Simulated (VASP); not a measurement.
# CdTe (F-43m) in VASP: single point with PBE

Aim: the single point of CdTe with PBE.

Program: VASP 6.6.1. These are calculated values, not measurements. Logs are shortened: lines on timing, memory, paths and dates and some standing lists are left out, and cuts for length are marked.

## Step 1: The cell of the first run

The structure is cubic, space group F-43m (No. 216). The conventional cell has a = 6.621 Å, b = 6.621 Å, c = 6.621 Å, α = 90.00°, β = 90.00°, γ = 90.00°. Within 3.8 Å of Cd (site symmetry -43m) lie 4 Te at 2.87 Å. Within 3.8 Å of Te (site symmetry -43m) lie 4 Cd at 2.87 Å.

## Step 2: Single point, PBE

The input, INCAR:

```
SYSTEM = CdTe
PREC = Accurate
ENCUT = 500
EDIFF = 1E-6
ISMEAR = 0
SIGMA = 0.02
LREAL = .False.
LASPH = .True.
NELM = 120
ALGO = Normal
ISIF = 2
LWAVE = .False.
LCHARG = .False.
GGA = PE
NBANDS = 16
GGA_COMPAT = .False.
```

The input, KPOINTS:

```
Automatic mesh
0
Gamma
  6 6 6
  0 0 0
```

The input, POSCAR:

```
CdTe
1.0
    0.0000000000      3.3102779957      3.3102779957
    3.3102779957      0.0000000000      3.3102779957
    3.3102779957      3.3102779957      0.0000000000
Cd Te
1 1
Direct
    0.0000000000      0.0000000000      0.0000000000
    0.7500000000      0.7500000000      0.7500000000
```

Potentials or basis: VASP PAW PBE potentials, release 64 (Cd, Te).

Launch:

```sh
$ cat potpaw_PBE.64/Cd/POTCAR potpaw_PBE.64/Te/POTCAR > POTCAR
$ mpirun -np 1 vasp_std > vasp.out
```

OUTCAR:

```text
SYSTEM = CdTe
   PREC = Accurate
   ENCUT = 500
   EDIFF = 1E-6
   ISMEAR = 0
   LREAL = .False.
   LASPH = .True.
   NELM = 120
   ISIF = 2
   GGA = PE

 ion  position               nearest neighbor table
   1  0.000  0.000  0.000-   2 2.87   2 2.87   2 2.87   2 2.87
   2  0.750  0.750  0.750-   1 2.87   1 2.87   1 2.87   1 2.87

  LATTYP: Found a face centered cubic cell.
 ALAT       =     6.6205559914

  Lattice vectors:

 A1 = (   0.0000000000,   3.3102779957,   3.3102779957)
 A2 = (   3.3102779957,   0.0000000000,   3.3102779957)
 A3 = (   3.3102779957,   3.3102779957,   0.0000000000)

Analysis of symmetry for initial positions (statically):
=====================================================================
 Subroutine PRICEL returns:
 Original cell was already a primitive cell.

 Routine SETGRP: Setting up the symmetry group for a
 face centered cubic supercell.

 Subroutine GETGRP returns: Found 24 space group operations
 (whereof 24 operations were pure point group operations)
 out of a pool of 48 trial point group operations.

The static configuration has the point symmetry T_d .

Analysis of symmetry for dynamics (positions and initial velocities):
=====================================================================
 Subroutine PRICEL returns:
 Original cell was already a primitive cell.

 Routine SETGRP: Setting up the symmetry group for a
 face centered cubic supercell.

 Subroutine GETGRP returns: Found 24 space group operations
 (whereof 24 operations were pure point group operations)
 out of a pool of 48 trial point group operations.

The dynamic configuration has the point symmetry T_d .

 Subroutine INISYM returns: Found 24 space group operations
 (whereof 24 operations are pure point group operations),
 and found     1 'primitive' translations

----------------------------------------------------------------------------------------

                                     Primitive cell

  volume of cell :      72.5477

  direct lattice vectors                    reciprocal lattice vectors
     0.000000000  3.310277996  3.310277996    -0.151044716  0.151044716  0.151044716
     3.310277996  0.000000000  3.310277996     0.151044716 -0.151044716  0.151044716
     3.310277996  3.310277996  0.000000000     0.151044716  0.151044716 -0.151044716

  length of vectors
     4.681440037  4.681440037  4.681440037     0.261617122  0.261617122  0.261617122

  position of ions in fractional coordinates (direct lattice)
     0.000000000  0.000000000  0.000000000
     0.750000000  0.750000000  0.750000000

  ion indices of the primitive-cell ions
   primitive index   ion index
                 1           1
                 2           2

----------------------------------------------------------------------------------------

 KPOINTS: Automatic mesh

Automatic generation of k-mesh.
 Grid dimensions read from file:
 generate k-points for:    6    6    6

 Generating k-lattice:

  Cartesian coordinates                     Fractional coordinates (reciprocal lattice)
    -0.025174119  0.025174119  0.025174119     0.166666667  0.000000000  0.000000000
     0.025174119 -0.025174119  0.025174119     0.000000000  0.166666667  0.000000000
     0.025174119  0.025174119 -0.025174119     0.000000000  0.000000000  0.166666667

  Length of vectors
     0.043602854  0.043602854  0.043602854

  Shift w.r.t. Gamma in fractional coordinates (k-lattice)
     0.000000000  0.000000000  0.000000000

 Subroutine IBZKPT returns following result:
 ===========================================

 Found     16 irreducible k-points:

 Following reciprocal coordinates:
            Coordinates               Weight
  0.000000  0.000000  0.000000      1.000000
  0.166667  0.000000  0.000000      8.000000
  0.333333  0.000000  0.000000      8.000000
  0.500000  0.000000  0.000000      4.000000
  0.166667  0.166667  0.000000      6.000000
  0.333333  0.166667  0.000000     24.000000
[... 8 lines left out ...]
 -0.333333  0.333333  0.166667     24.000000
 -0.333333  0.500000  0.166667     12.000000
   k-points           NKPTS =     16   k-points in BZ     NKDIM =     16   number of bands    NBANDS=     16
   number of dos      NEDOS =    301   number of ions     NIONS =      2
   total plane-waves  NPLWV =  46656
   dimension x,y,z NGX =    36 NGY =   36 NGZ =   36
   dimension x,y,z NGXF=    72 NGYF=   72 NGZF=   72
   ions per type =               1   1
   NGX,Y,Z   is equivalent  to a cutoff of  12.78, 12.78, 12.78 a.u.
   NGXF,Y,Z  is equivalent  to a cutoff of  25.57, 25.57, 25.57 a.u.
 SYSTEM =  CdTe
   PREC   = accura    normal or accurate (medium, high low for compatibility)
   ISTART =      0    job   : 0-new  1-cont  2-samecut
   ICHARG =      2    charge: 1-file 2-atom 10-const
   ISPIN  =      1    spin polarized calculation?
   LNONCOLLINEAR =      F non collinear calculations
   LSORBIT =      F    spin-orbit coupling
   LASPH  =      T    aspherical Exc in radial PAW
   ENCUT  =  500.0 eV  36.75 Ry    6.06 a.u.   8.54  8.54  8.54*2*pi/ulx,y,z
   NELM   =    120;   NELMIN=  2; NELMDL= -5     # of ELM steps
   EDIFF  = 0.1E-05   stopping-criterion for ELM
   LREAL  =      F    real-space projection
   EDIFFG = 0.1E-04   stopping-criterion for IOM
   NSW    =      0    number of steps for IOM
   IBRION =     -1    ionic relax: 0-MD 1-quasi-New 2-CG
   NFREE  =      0    steps in history (QN), initial steepest desc. (CG)
   ISIF   =      2    stress and relaxation
   ISYM   =      2    0-nonsym 1-usesym 2-fastsym
   POTIM  = 0.5000    time-step for ionic-motion
   TEBEG  =    0.0;   TEEND  =   0.0 temperature during run
   PSTRESS=    0.0 pullay stress
   NELECT =      18.0000    total number of electrons
   NUPDOWN=      -1.0000    fix difference up-down
   EMIN   =  10.00;   EMAX   =-10.00  energy-range for DOS
   EFERMI =   0.00;   METHOD = LEGACY
   ISMEAR =     0;   SIGMA  =   0.02  broadening in eV -4-tet -1-fermi 0-gaus
   EFERMI_NEDOS =   21; number of points for ismear=-14 and -15
   IALGO  =     38    algorithm
   IMIX   =      4    mixing-type and parameters
     AMIX     =   0.40;   BMIX     =  1.00
     AMIX_MAG =   1.60;   BMIX_MAG =  1.00
  volume/ion in A,a.u.               =      36.27       244.79
  Fermi-wavevector in a.u.,A,eV,Ry     =   1.028706  1.943972 14.398171  1.058236
  Thomas-Fermi vector in A             =   2.162716
   LORBIT       =      0    0 simple, 1 ext, 2 COOP (PROOUT), +10 PAW based schemes
   GGA     = PE    functional components
   LHFCALC =     F    Hartree Fock is set to
   AEXX    =    0.0000 exact exchange contribution
   IVDW    =     0    specifies the selected vdW correction
   LEPSILON=     F    determine dielectric tensor
   LRPA    =     F    only Hartree local field effects (RPA)
 non-spin polarized calculation
 Gauss-broadening in eV      SIGMA  =   0.02
  energy-cutoff  :      500.00
  volume of cell :       72.55
 maximum number of plane-waves:      1868
 NGX is ok and might be reduce to    36

 number of electron      18.0000006 magnetization

 Free energy of the ion-electron system (eV)
  ---------------------------------------------------
  ext. energy  EPLUGINS =         0.00000000
  ---------------------------------------------------
  free energy    TOTEN  =        -4.80708523 eV

  energy without entropy =       -4.80708523  energy(sigma->0) =       -4.80708523

 E-fermi :   1.8916     XC(G=0):  -8.3030

 val. band max:        1.7913585311   @ k =   0.0000   0.0000   0.0000
 cond. band min:       2.3691863254   @ k =   0.0000   0.0000   0.0000
 fundamental gap:      0.5778277944
 Fermi energy:         1.8915878351

 k-point     1 :       0.0000    0.0000    0.0000
  band No.  band energies     occupation
      1      -9.0365      2.00000
      2      -6.2993      2.00000
      3      -6.2993      2.00000
      4      -6.2993      2.00000
      5      -6.0835      2.00000
      6      -6.0835      2.00000
[... 8 lines left out ...]
     15      11.0344      0.00000
     16      11.0344      0.00000

 k-point     2 :       0.1667    0.0000    0.0000
  band No.  band energies     occupation
      1      -8.9510      2.00000
      2      -6.2839      2.00000
      3      -6.2839      2.00000
      4      -6.2223      2.00000
      5      -6.0843      2.00000
      6      -6.0843      2.00000
[... 8 lines left out ...]
     15      10.2298      0.00000
     16      10.2298      0.00000

 k-point     3 :       0.3333    0.0000    0.0000
  band No.  band energies     occupation
      1      -8.7808      2.00000
      2      -6.2574      2.00000
      3      -6.2574      2.00000
      4      -6.0810      2.00000
      5      -6.0810      2.00000
      6      -5.9797      2.00000
[... 8 lines left out ...]
     15      10.5965      0.00000
     16      10.5965      0.00000

 k-point     4 :       0.5000    0.0000    0.0000
  band No.  band energies     occupation
      1      -8.6977      2.00000
      2      -6.2469      2.00000
      3      -6.2469      2.00000
      4      -6.0760      2.00000
      5      -6.0760      2.00000
      6      -5.7799      2.00000
[... 8 lines left out ...]
     15      11.9411      0.00000
     16      11.9411      0.00000

 k-point     5 :       0.1667    0.1667    0.0000
  band No.  band energies     occupation
      1      -8.9228      2.00000
      2      -6.2683      2.00000
      3      -6.2683      2.00000
      4      -6.2205      2.00000
      5      -6.0895      2.00000
      6      -6.0772      2.00000
[... 8 lines left out ...]
     15      10.8213      0.00000
     16      11.2730      0.00000

 k-point     6 :       0.3333    0.1667    0.0000
  band No.  band energies     occupation
      1      -8.7820      2.00000
      2      -6.2470      2.00000
      3      -6.2383      2.00000
      4      -6.1193      2.00000
      5      -6.0723      2.00000
      6      -6.0046      2.00000
[... 8 lines left out ...]
     15      11.4301      0.00000
     16      11.4753      0.00000

 k-point     7 :       0.5000    0.1667    0.0000
  band No.  band energies     occupation
      1      -8.6724      2.00000
      2      -6.2347      2.00000
      3      -6.2256      2.00000
      4      -6.0956      2.00000
      5      -6.0735      2.00000
      6      -5.7565      2.00000
[... 8 lines left out ...]
     15      11.6514      0.00000
     16      12.0203      0.00000

 k-point     8 :      -0.3333    0.1667    0.0000
  band No.  band energies     occupation
      1      -8.6994      2.00000
      2      -6.2372      2.00000
      3      -6.2357      2.00000
      4      -6.0858      2.00000
      5      -6.0844      2.00000
      6      -5.8226      2.00000
[... 8 lines left out ...]
     15      10.8627      0.00000
     16      11.9892      0.00000

 k-point     9 :      -0.1667    0.1667    0.0000
  band No.  band energies     occupation
      1      -8.8377      2.00000
      2      -6.2665      2.00000
      3      -6.2542      2.00000
      4      -6.1119      2.00000
      5      -6.0910      2.00000
      6      -6.0591      2.00000
[... 8 lines left out ...]
     15      10.6614      0.00000
     16      11.4083      0.00000

 k-point    10 :       0.3333    0.3333    0.0000
  band No.  band energies     occupation
      1      -8.7002      2.00000
      2      -6.2015      2.00000
      3      -6.2015      2.00000
      4      -6.1507      2.00000
      5      -6.0644      2.00000
      6      -5.9031      2.00000
[... 8 lines left out ...]
     15      11.9322      0.00000
     16      13.4735      0.00000

 k-point    11 :       0.5000    0.3333    0.0000
  band No.  band energies     occupation
      1      -8.6208      2.00000
      2      -6.1982      2.00000
      3      -6.1843      2.00000
      4      -6.1346      2.00000
      5      -6.0651      2.00000
      6      -5.6989      2.00000
[... 8 lines left out ...]
     15      12.2977      0.00000
     16      12.9412      0.00000

 k-point    12 :      -0.3333    0.3333    0.0000
  band No.  band energies     occupation
      1      -8.6211      2.00000
      2      -6.2144      2.00000
      3      -6.1999      2.00000
      4      -6.1047      2.00000
      5      -6.0789      2.00000
      6      -5.6523      2.00000
[... 8 lines left out ...]
     15      10.7099      0.00000
     16      13.7818      0.00000

 k-point    13 :       0.5000    0.5000    0.0000
  band No.  band energies     occupation
      1      -8.5945      2.00000
      2      -6.1655      2.00000
      3      -6.1655      2.00000
      4      -6.1630      2.00000
      5      -6.0580      2.00000
      6      -5.6610      2.00000
[... 8 lines left out ...]
     15      12.4876      0.00000
     16      13.1389      0.00000

 k-point    14 :       0.5000    0.3333    0.1667
  band No.  band energies     occupation
      1      -8.6734      2.00000
      2      -6.2206      2.00000
      3      -6.2133      2.00000
      4      -6.1149      2.00000
      5      -6.0726      2.00000
      6      -5.8008      2.00000
[... 8 lines left out ...]
     15      11.8605      0.00000
     16      12.9226      0.00000

 k-point    15 :      -0.3333    0.3333    0.1667
  band No.  band energies     occupation
      1      -8.6211      2.00000
      2      -6.2137      2.00000
      3      -6.2016      2.00000
      4      -6.1026      2.00000
      5      -6.0801      2.00000
      6      -5.6519      2.00000
[... 8 lines left out ...]
     15      12.0814      0.00000
     16      12.7249      0.00000

 k-point    16 :      -0.3333    0.5000    0.1667
  band No.  band energies     occupation
      1      -8.5955      2.00000
      2      -6.1914      2.00000
      3      -6.1883      2.00000
      4      -6.1214      2.00000
      5      -6.0721      2.00000
      6      -5.6129      2.00000
[... 8 lines left out ...]
     15      12.5955      0.00000
     16      12.9344      0.00000

------------------------ aborting loop because EDIFF is reached ----------------------------------------

  FORCE on cell =-STRESS in cart. coord.  units (eV):
  Direction    XX          YY          ZZ          XY          YZ          ZX
  --------------------------------------------------------------------------------------
  -------------------------------------------------------------------------------------
  Total        0.0401477      0.0401477      0.0401477      0.0000000      0.0000000     -0.0000000
  in kB        0.8866406      0.8866406      0.8866406      0.0000000      0.0000000     -0.0000000
  external PRESSURE =       0.8866406 kB  Pullay stress =       0.0000000 kB

 VOLUME and BASIS-vectors are now :
 -----------------------------------------------------------------------------
  energy-cutoff  :      500.00
  volume of cell :       72.55
      direct lattice vectors                 reciprocal lattice vectors
     0.000000000  3.310277996  3.310277996    -0.151044716  0.151044716  0.151044716
     3.310277996  0.000000000  3.310277996     0.151044716 -0.151044716  0.151044716
     3.310277996  3.310277996  0.000000000     0.151044716  0.151044716 -0.151044716

 POSITION                                       TOTAL-FORCE (eV/Angst)
 -----------------------------------------------------------------------------------
      0.00000      0.00000      0.00000         0.000000      0.000000      0.000000
      4.96542      4.96542      4.96542        -0.000000     -0.000000     -0.000000
 -----------------------------------------------------------------------------------
    total drift:                                0.000000      0.000000      0.000000

  FREE ENERGIE OF THE ION-ELECTRON SYSTEM (eV)
  ---------------------------------------------------
  free  energy   TOTEN  =        -4.8070852307 eV

  energy  without entropy=       -4.8070852307  energy(sigma->0) =       -4.80708523
```

It took 21 s on 1 thread of Intel Xeon 8481C, shared host; peak memory 0.21 GiB.

Results:

| Property | Result |
| --- | --- |
| Free energy | -4.8071 eV |
| Pressure | 0.1 GPa |
| Band gap on the k mesh | 0.58 eV |

Levels at points of the mesh, in eV from the valence-band top:
| k point | band 6 | band 7 | band 8 | band 9 | band 10 | band 11 | band 12 | band 13 |
| --- | --- | --- | --- | --- | --- | --- | --- | --- |
| (0.00, 0.00, 0.00) | -7.87 | 0.00 | 0.00 | 0.00 | 0.58 | 4.64 | 4.64 | 4.64 |
| (0.50, 0.00, 0.00) | -7.57 | -4.08 | -0.69 | -0.69 | 1.75 | 5.21 | 5.21 | 7.01 |
| (0.50, 0.50, 0.00) | -7.45 | -4.01 | -1.66 | -1.66 | 2.67 | 2.74 | 8.51 | 8.81 |

Caveat: semilocal functionals underestimate gaps, and a narrow one can read as zero; spin-orbit coupling is left out, which moves the levels of the heavy elements.
